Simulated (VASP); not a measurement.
# Be3Cd (Pm-3m) in VASP: notebook

Be3Cd is run at these levels: PBE, RPBE; tasks: single point, relaxation of cell and atoms.

Program: VASP 6.6.1. These are calculated values, not measurements. Logs are shortened: lines on timing, memory, paths and dates and some standing lists are left out, and cuts for length are marked.

**1. The cell of the first run**

It takes space group Pm-3m (No. 221, cubic). Conventional cell: a = 3.571 Å, b = 3.571 Å, c = 3.571 Å, α = 90.00°, β = 90.00°, γ = 90.00°. Within 3.3 Å of Be (site symmetry 4/mmm) lie 8 Be at 2.53 Å and 4 Cd at 2.53 Å. Cd (site symmetry m-3m) has 12 Be at 2.53 Å within 3.3 Å.

**2. Single point, PBE**

The input, INCAR:

```
PREC     = Accurate       # precision mode
ENCUT    = 520            # plane-wave cutoff, eV
EDIFF    = 1E-6           # SCF threshold, eV
ISMEAR   = 0              # smearing method
SIGMA    = 0.1            # smearing width, eV
LREAL    = False          # projectors in reciprocal space
LASPH    = True           # aspherical terms in the spheres
NELM     = 80             # most SCF steps
ALGO     = Fast           # electronic algorithm
ISIF     = 2              # what is computed and relaxed
LWAVE    = False          # write WAVECAR
LCHARG   = False          # write CHGCAR
GGA      = PE             # functional
NBANDS   = 17             # bands
```

The input, KPOINTS:

```
Automatic mesh
0
Gamma
  6 6 6
```

The input, POSCAR:

```
Be3Cd
1.0
    3.5713613963      0.0000000000      0.0000000000
    0.0000000000      3.5713613963      0.0000000000
    0.0000000000      0.0000000000      3.5713613963
Be Cd
3 1
Direct
    0.0000000000      0.5000000000      0.5000000000
    0.5000000000      0.0000000000      0.5000000000
    0.5000000000      0.5000000000      0.0000000000
    0.0000000000      0.0000000000      0.0000000000
```

Potentials or basis: VASP PAW PBE potentials, release 64 (Be, Cd).

The run is started by

```
$ cat potpaw_PBE.64/Be/POTCAR potpaw_PBE.64/Cd/POTCAR > POTCAR
$ mpirun -np 1 vasp_std > vasp.out
```

OUTCAR:

```text
PREC = Accurate
   ENCUT = 520
   EDIFF = 1E-6
   ISMEAR = 0
   LREAL = False
   LASPH = True
   NELM = 80
   ISIF = 2
   GGA = PE

 ion  position               nearest neighbor table
   1  0.000  0.500  0.500-   4 2.53   4 2.53   4 2.53   4 2.53
   2  0.500  0.000  0.500-   4 2.53   4 2.53   4 2.53   4 2.53
   3  0.500  0.500  0.000-   4 2.53   4 2.53   4 2.53   4 2.53
   4  0.000  0.000  0.000-   1 2.53   2 2.53   3 2.53   1 2.53   2 2.53   1 2.53   3 2.53   1 2.53
                             2 2.53   3 2.53   2 2.53   3 2.53

  LATTYP: Found a simple cubic cell.
 ALAT       =     3.5713613963

  Lattice vectors:

 A1 = (   3.5713613963,   0.0000000000,   0.0000000000)
 A2 = (   0.0000000000,   3.5713613963,   0.0000000000)
 A3 = (   0.0000000000,   0.0000000000,   3.5713613963)

Analysis of symmetry for initial positions (statically):
=====================================================================
 Subroutine PRICEL returns:
 Original cell was already a primitive cell.

 Routine SETGRP: Setting up the symmetry group for a
 simple cubic supercell.

 Subroutine GETGRP returns: Found 48 space group operations
 (whereof 48 operations were pure point group operations)
 out of a pool of 48 trial point group operations.

The static configuration has the point symmetry O_h .

Analysis of symmetry for dynamics (positions and initial velocities):
=====================================================================
 Subroutine PRICEL returns:
 Original cell was already a primitive cell.

 Routine SETGRP: Setting up the symmetry group for a
 simple cubic supercell.

 Subroutine GETGRP returns: Found 48 space group operations
 (whereof 48 operations were pure point group operations)
 out of a pool of 48 trial point group operations.

The dynamic configuration has the point symmetry O_h .

 Subroutine INISYM returns: Found 48 space group operations
 (whereof 48 operations are pure point group operations),
 and found     1 'primitive' translations

----------------------------------------------------------------------------------------

                                     Primitive cell

  volume of cell :      45.5514

  direct lattice vectors                    reciprocal lattice vectors
     3.571361396  0.000000000  0.000000000     0.280005267  0.000000000  0.000000000
     0.000000000  3.571361396  0.000000000     0.000000000  0.280005267  0.000000000
     0.000000000  0.000000000  3.571361396     0.000000000  0.000000000  0.280005267

  length of vectors
     3.571361396  3.571361396  3.571361396     0.280005267  0.280005267  0.280005267

  position of ions in fractional coordinates (direct lattice)
     0.000000000  0.500000000  0.500000000
     0.500000000  0.000000000  0.500000000
     0.500000000  0.500000000  0.000000000
     0.000000000  0.000000000  0.000000000

  ion indices of the primitive-cell ions
   primitive index   ion index
                 1           1
                 2           2
                 3           3
                 4           4

----------------------------------------------------------------------------------------

 KPOINTS: Automatic mesh

Automatic generation of k-mesh.
 Grid dimensions read from file:
 generate k-points for:    6    6    6

 Generating k-lattice:

  Cartesian coordinates                     Fractional coordinates (reciprocal lattice)
     0.046667544  0.000000000  0.000000000     0.166666667  0.000000000  0.000000000
     0.000000000  0.046667544  0.000000000     0.000000000  0.166666667  0.000000000
     0.000000000  0.000000000  0.046667544     0.000000000  0.000000000  0.166666667

  Length of vectors
     0.046667544  0.046667544  0.046667544

  Shift w.r.t. Gamma in fractional coordinates (k-lattice)
     0.000000000  0.000000000  0.000000000

 Subroutine IBZKPT returns following result:
 ===========================================

 Found     20 irreducible k-points:

 Following reciprocal coordinates:
            Coordinates               Weight
  0.000000  0.000000  0.000000      1.000000
  0.166667  0.000000  0.000000      6.000000
  0.333333  0.000000  0.000000      6.000000
  0.500000  0.000000  0.000000      3.000000
  0.166667  0.166667  0.000000     12.000000
  0.333333  0.166667  0.000000     24.000000
[... 12 lines left out ...]
  0.500000  0.500000  0.333333      6.000000
  0.500000  0.500000  0.500000      1.000000
   k-points           NKPTS =     20   k-points in BZ     NKDIM =     20   number of bands    NBANDS=     17
   number of dos      NEDOS =    301   number of ions     NIONS =      4
   total plane-waves  NPLWV =  21952
   dimension x,y,z NGX =    28 NGY =   28 NGZ =   28
   dimension x,y,z NGXF=    56 NGYF=   56 NGZF=   56
   ions per type =               3   1
   NGX,Y,Z   is equivalent  to a cutoff of  13.03, 13.03, 13.03 a.u.
   NGXF,Y,Z  is equivalent  to a cutoff of  26.07, 26.07, 26.07 a.u.
 SYSTEM =  unknown system
   PREC   = accura    normal or accurate (medium, high low for compatibility)
   ISTART =      0    job   : 0-new  1-cont  2-samecut
   ICHARG =      2    charge: 1-file 2-atom 10-const
   ISPIN  =      1    spin polarized calculation?
   LNONCOLLINEAR =      F non collinear calculations
   LSORBIT =      F    spin-orbit coupling
   LASPH  =      T    aspherical Exc in radial PAW
   ENCUT  =  520.0 eV  38.22 Ry    6.18 a.u.   6.64  6.64  6.64*2*pi/ulx,y,z
   NELM   =     80;   NELMIN=  2; NELMDL= -5     # of ELM steps
   EDIFF  = 0.1E-05   stopping-criterion for ELM
   LREAL  =      F    real-space projection
   EDIFFG = 0.1E-04   stopping-criterion for IOM
   NSW    =      0    number of steps for IOM
   IBRION =     -1    ionic relax: 0-MD 1-quasi-New 2-CG
   NFREE  =      0    steps in history (QN), initial steepest desc. (CG)
   ISIF   =      2    stress and relaxation
   ISYM   =      2    0-nonsym 1-usesym 2-fastsym
   POTIM  = 0.5000    time-step for ionic-motion
   TEBEG  =    0.0;   TEEND  =   0.0 temperature during run
   PSTRESS=    0.0 pullay stress
   NELECT =      18.0000    total number of electrons
   NUPDOWN=      -1.0000    fix difference up-down
   EMIN   =  10.00;   EMAX   =-10.00  energy-range for DOS
   EFERMI =   0.00;   METHOD = LEGACY
   ISMEAR =     0;   SIGMA  =   0.10  broadening in eV -4-tet -1-fermi 0-gaus
   EFERMI_NEDOS =   21; number of points for ismear=-14 and -15
   IALGO  =     68    algorithm
   IMIX   =      4    mixing-type and parameters
     AMIX     =   0.40;   BMIX     =  1.00
     AMIX_MAG =   1.60;   BMIX_MAG =  1.00
  volume/ion in A,a.u.               =      11.39        76.85
  Fermi-wavevector in a.u.,A,eV,Ry     =   1.201338  2.270200 19.636103  1.443213
  Thomas-Fermi vector in A             =   2.337150
   LORBIT       =      0    0 simple, 1 ext, 2 COOP (PROOUT), +10 PAW based schemes
   GGA     = PE    functional components
   LHFCALC =     F    Hartree Fock is set to
   AEXX    =    0.0000 exact exchange contribution
   IVDW    =     0    specifies the selected vdW correction
   LEPSILON=     F    determine dielectric tensor
   LRPA    =     F    only Hartree local field effects (RPA)
 non-spin polarized calculation
 RMM-DIIS sequential band-by-band and
 Gauss-broadening in eV      SIGMA  =   0.10
  energy-cutoff  :      520.00
  volume of cell :       45.55
 maximum number of plane-waves:      1253
 NGX is ok and might be reduce to    28

 number of electron      17.9999987 magnetization

 Free energy of the ion-electron system (eV)
  ---------------------------------------------------
  ext. energy  EPLUGINS =         0.00000000
  ---------------------------------------------------
  free energy    TOTEN  =       -10.12833765 eV

  energy without entropy =      -10.12246673  energy(sigma->0) =      -10.12540219

 E-fermi :   5.6246     XC(G=0): -10.9130

 val. band max:        5.5867476395   @ k =   0.3333   0.1667   0.0000
 cond. band min:       5.7293837962   @ k =   0.5000   0.5000   0.5000
 fundamental gap:      0.1426361567
 Fermi energy:         5.6246073227

 k-point     1 :       0.0000    0.0000    0.0000
  band No.  band energies     occupation
      1      -5.2267      2.00000
      2      -4.6408      2.00000
      3      -4.6408      2.00000
      4      -4.1321      2.00000
      5      -4.1321      2.00000
      6      -4.1321      2.00000
[... 9 lines left out ...]
     16      14.9088      0.00000
     17      14.9088      0.00000

 k-point     2 :       0.1667    0.0000    0.0000
  band No.  band energies     occupation
      1      -4.9614      2.00000
      2      -4.6415      2.00000
      3      -4.5306      2.00000
      4      -4.2125      2.00000
      5      -4.2125      2.00000
      6      -4.1272      2.00000
[... 9 lines left out ...]
     16      14.1918      0.00000
     17      14.1931      0.00000

 k-point     3 :       0.3333    0.0000    0.0000
  band No.  band energies     occupation
      1      -4.6518      2.00000
      2      -4.6429      2.00000
      3      -4.3638      2.00000
      4      -4.3638      2.00000
      5      -4.1171      2.00000
      6      -3.7777      2.00000
[... 9 lines left out ...]
     16      14.6144      0.00000
     17      14.6166      0.00000

 k-point     4 :       0.5000    0.0000    0.0000
  band No.  band energies     occupation
      1      -4.6436      2.00000
      2      -4.5823      2.00000
      3      -4.4352      2.00000
      4      -4.4352      2.00000
      5      -4.1121      2.00000
      6      -2.3262      2.00000
[... 9 lines left out ...]
     16      15.3119      0.00000
     17      15.3119      0.00000
[... 263 lines left out ...]
      1      -4.6926      2.00000
      2      -4.6105      2.00000
      3      -4.5350      2.00000
      4      -4.1304      2.00000
      5      -3.9950      2.00000
      6      -0.3853      2.00000
[... 9 lines left out ...]
     16      16.4060      0.00000
     17      16.7416      0.00000

 k-point    19 :       0.5000    0.5000    0.3333
  band No.  band energies     occupation
      1      -4.7274      2.00000
      2      -4.6011      2.00000
      3      -4.6011      2.00000
      4      -4.0648      2.00000
      5      -3.8838      2.00000
      6       0.8831      2.00000
[... 9 lines left out ...]
     16      16.6102      0.00000
     17      17.1610      0.00000

 k-point    20 :       0.5000    0.5000    0.5000
  band No.  band energies     occupation
      1      -4.6688      2.00000
      2      -4.6688      2.00000
      3      -4.6688      2.00000
      4      -3.8779      2.00000
      5      -3.8779      2.00000
      6       1.5046      2.00000
[... 9 lines left out ...]
     16      17.0161      0.00000
     17      17.7184      0.00000

------------------------ aborting loop because EDIFF is reached ----------------------------------------

  FORCE on cell =-STRESS in cart. coord.  units (eV):
  Direction    XX          YY          ZZ          XY          YZ          ZX
  --------------------------------------------------------------------------------------
  -------------------------------------------------------------------------------------
  Total        0.4821086      0.4821086      0.4821086      0.0000000      0.0000000     -0.0000000
  in kB       16.9571979     16.9571979     16.9571979      0.0000000      0.0000000     -0.0000000
  external PRESSURE =      16.9571979 kB  Pullay stress =       0.0000000 kB

 VOLUME and BASIS-vectors are now :
 -----------------------------------------------------------------------------
  energy-cutoff  :      520.00
  volume of cell :       45.55
      direct lattice vectors                 reciprocal lattice vectors
     3.571361396  0.000000000  0.000000000     0.280005267  0.000000000  0.000000000
     0.000000000  3.571361396  0.000000000     0.000000000  0.280005267  0.000000000
     0.000000000  0.000000000  3.571361396     0.000000000  0.000000000  0.280005267

 POSITION                                       TOTAL-FORCE (eV/Angst)
 -----------------------------------------------------------------------------------
      0.00000      1.78568      1.78568         0.000000      0.000000      0.000000
      1.78568      0.00000      1.78568         0.000000      0.000000      0.000000
      1.78568      1.78568      0.00000         0.000000      0.000000      0.000000
      0.00000      0.00000      0.00000         0.000000      0.000000      0.000000
 -----------------------------------------------------------------------------------
    total drift:                               -0.000000     -0.000000     -0.000000

  FREE ENERGIE OF THE ION-ELECTRON SYSTEM (eV)
  ---------------------------------------------------
  free  energy   TOTEN  =       -10.1283376485 eV

  energy  without entropy=      -10.1224667265  energy(sigma->0) =      -10.12540219
```

Wall time 23 s (1 thread of AMD EPYC 7R13 (Zen 3), shared host); peak memory 0.12 GiB.

Results:

```
Free energy            : -10.1283 eV
Pressure               : 1.7 GPa
Band gap on the k mesh : zero (bands 9 and 10 overlap by 2.46 eV)
```

**3. Single point, PBE**

This run uses another cell than the first one, of 11.55 Å³/atom.

The input, INCAR:

```
SYSTEM = Be3Cd
PREC = Accurate
ENCUT = 520
EDIFF = 1E-7
ISMEAR = 0
SIGMA = 0.1
LREAL = .False.
LASPH = .True.
NELM = 100
ALGO = Normal
ISIF = 2
LWAVE = .False.
LCHARG = .False.
GGA = PE
NBANDS = 17
```

The input, KPOINTS:

```
regular mesh
0
Gamma
  14 14 14
  0 0 0
```

The input, POSCAR:

```
Be3Cd
1.0
    3.5882009411      0.0000000000      0.0000000000
    0.0000000000      3.5882009411      0.0000000000
    0.0000000000      0.0000000000      3.5882009411
Be Cd
3 1
Direct
    0.0000000000      0.5000000000      0.5000000000
    0.5000000000      0.0000000000      0.5000000000
    0.5000000000      0.5000000000      0.0000000000
    0.0000000000      0.0000000000      0.0000000000
```

Potentials or basis: VASP PAW PBE potentials, release 64 (Be, Cd).

The run is started by

```
$ cat potpaw_PBE.64/Be/POTCAR potpaw_PBE.64/Cd/POTCAR > POTCAR
$ mpirun -np 1 vasp_std > vasp.out
```

Run time: 92 s. Hardware: 1 thread of AMD EPYC 7R13 (Zen 3), shared host; peak memory 0.19 GiB.

Results (log left out):

```
Free energy            : -10.1226 eV
Pressure               : 0.3 GPa
Band gap on the k mesh : zero (bands 9 and 10 overlap by 2.48 eV)
```

Levels at points of the mesh, in eV from the Fermi level:
```
           k point  band 7  band 8  band 9  band 10  band 11  band 12
(0.00, 0.00, 0.00)   -2.12   -2.12   -2.12     2.73     3.41     3.41
(0.50, 0.00, 0.00)   -7.83    1.20    1.20     1.28     1.28     3.06
(0.50, 0.50, 0.00)   -5.46   -5.46   -4.34     3.11     4.18     4.18
(0.50, 0.50, 0.50)   -4.17   -4.17   -4.16    -1.28    -0.05    -0.05
```

**4. Single point, RPBE**

This run uses another cell than the first one, of 11.55 Å³/atom.

The input, INCAR:

```
PREC     = Accurate       # precision mode
ENCUT    = 520            # plane-wave cutoff, eV
EDIFF    = 1E-6           # SCF threshold, eV
ISMEAR   = 1              # smearing method
SIGMA    = 0.1            # smearing width, eV
LREAL    = False          # projectors in reciprocal space
LASPH    = True           # aspherical terms in the spheres
NELM     = 80             # most SCF steps
ALGO     = Fast           # electronic algorithm
ISIF     = 2              # what is computed and relaxed
LWAVE    = False          # write WAVECAR
LCHARG   = False          # write CHGCAR
GGA      = RP             # functional
NBANDS   = 17             # bands
```

The input, KPOINTS:

```
regular mesh
0
Gamma
  14 14 14
```

POSCAR is that of step 3.

The run is started by

```
$ cat potpaw_PBE.64/Be/POTCAR potpaw_PBE.64/Cd/POTCAR > POTCAR
$ mpirun -np 1 vasp_std > vasp.out
```

It took 82 s on 1 thread of AMD EPYC 7R13 (Zen 3), shared host; peak memory 0.18 GiB.

It converged, with:

* Free energy: -8.9047 eV
* Pressure: 3.0 GPa
* Band gap on the k mesh: zero (bands 9 and 10 overlap by 2.45 eV)

Levels at points of the mesh, in eV from the Fermi level:
```csv
k point,band 5,band 6,band 7,band 8,band 9,band 10,band 11,band 12,band 13,band 14
"(0.00, 0.00, 0.00)",-9.82,-9.82,-2.11,-2.11,-2.11,2.72,3.38,3.38,6.12,6.12
"(0.50, 0.00, 0.00)",-9.80,-8.00,-7.86,1.22,1.22,1.30,1.30,3.05,3.68,5.13
"(0.50, 0.50, 0.00)",-9.59,-5.58,-5.48,-5.48,-4.36,3.12,4.21,4.21,6.19,6.19
"(0.50, 0.50, 0.50)",-9.57,-4.17,-4.16,-4.16,-4.16,-1.23,-0.08,-0.08,-0.08,11.30
```

Caveat: the PAW data sets were made with another functional, which shifts forces and pressure a little.

**5. Relaxation of cell and atoms, PBE**

The input, INCAR:

```
SYSTEM = Be3Cd
ALGO = Fast
EDIFF = 1E-6
EDIFFG = -0.01
ENCUT = 600
GGA = PE
IBRION = 2
ISIF = 3
ISMEAR = 0
LASPH = .TRUE.
LCHARG = .FALSE.
LREAL = .FALSE.
LWAVE = .FALSE.
NELM = 100
NSW = 100
PREC = Accurate
SIGMA = 0.1
```

The input, KPOINTS:

```
k-points
0
G
  14 14 14
  0 0 0
```

The input, POSCAR:

```
Be3Cd
1.0
    3.5713613963      0.0000000000      0.0000000000
    0.0000000000      3.5713613963      0.0000000000
    0.0000000000      0.0000000000      3.5713613963
Be Cd
3 1
Direct
    0.0000000000      0.5000000000      0.5000000000
    0.5000000000      0.0000000000      0.5000000000
    0.5000000000      0.5000000000      0.0000000000
    0.0000000000      0.0000000000      0.0000000000
```

The run is started by

```
$ cat potpaw_PBE.64/Be/POTCAR potpaw_PBE.64/Cd/POTCAR > POTCAR
$ mpirun -np 1 vasp_std > vasp.out
```

Wall time 86 s (1 thread of AMD EPYC 7R13 (Zen 3), shared host); peak memory 0.21 GiB.

Results (log left out):

* Free energy: -10.1223 eV
* Relaxed volume: 11.59 Å³/atom
* Relaxed cell: a = 3.592 Å, b = 3.592 Å, c = 3.592 Å, α = 90.00°, β = 90.00°, γ = 90.00°
* Space group after relaxing (to 0.1 Å): Pm-3m (No. 221)
* Energy gained by relaxing: 1.0 meV/atom
* Ionic steps: 2
* Pressure after relaxing: 0.0 GPa

The path:
```csv
step,energy change (eV),largest force (eV/Å),pressure (GPa),volume (Å³)
1,0.0000,0.0000,1.71,45.55
2,-0.0042,0.0000,-0.02,46.36
```

Final structure:
```
CELL_PARAMETERS angstrom
3.59233 0.00000 0.00000
0.00000 3.59233 0.00000
0.00000 0.00000 3.59233
ATOMIC_POSITIONS crystal
Be 0.00000 0.50000 0.50000
Be 0.50000 0.00000 0.50000
Be 0.50000 0.50000 0.00000
Cd 0.00000 0.00000 0.00000
```

Levels at points of the mesh, in eV from the Fermi level:
```
           k point  band 5  band 6  band 7  band 8  band 9  band 10  band 11  band 12  band 13
(0.00, 0.00, 0.00)   -9.79   -9.79   -2.11   -2.11   -2.11     2.72     3.39     3.39     6.05
(0.50, 0.00, 0.00)   -9.78   -7.98   -7.81    1.20    1.20     1.29     1.29     3.06     3.67
(0.50, 0.50, 0.00)   -9.57   -5.59   -5.45   -5.45   -4.33     3.11     4.17     4.17     6.16
(0.50, 0.50, 0.50)   -9.55   -4.15   -4.15   -4.15   -4.14    -1.28    -0.05    -0.05    -0.05
```

Caveat: the highest band is partly filled, so the run has too few bands.

**6. Summary**

| task | level | cell | k mesh | cutoff (eV) | smearing | gap on the mesh (eV) | pressure (GPa) |
| --- | --- | --- | --- | --- | --- | --- | --- |
| single point | PBE | a = 3.571 Å, 4 atoms | 6 × 6 × 6 | 520 | gaussian 0.1 eV | none | 1.7 |
| single point | PBE | a = 3.588 Å, 4 atoms | 14 × 14 × 14 | 520 | gaussian 0.1 eV | none | 0.3 |
| single point | RPBE | a = 3.588 Å, 4 atoms | 14 × 14 × 14 | 520 | methfessel-paxton 0.1 eV | none | 3.0 |
| relaxation of cell and atoms | PBE | relaxed from a = 3.571 Å, 4 atoms | 14 × 14 × 14 | 600 | gaussian 0.1 eV | - | 0.0 |

Alike in all rows: potentials or basis VASP PAW PBE potentials, release 64 (Be, Cd); no spin polarisation.

Caveats: the PAW data sets were made with another functional, which shifts forces and pressure a little (at least some runs); the highest band is partly filled, so the run has too few bands (at least some runs).

Absolute energies hang on the potentials; compare differences alone.

The gap in the log of VASP goes by the Fermi energy; the results here count the filled bands.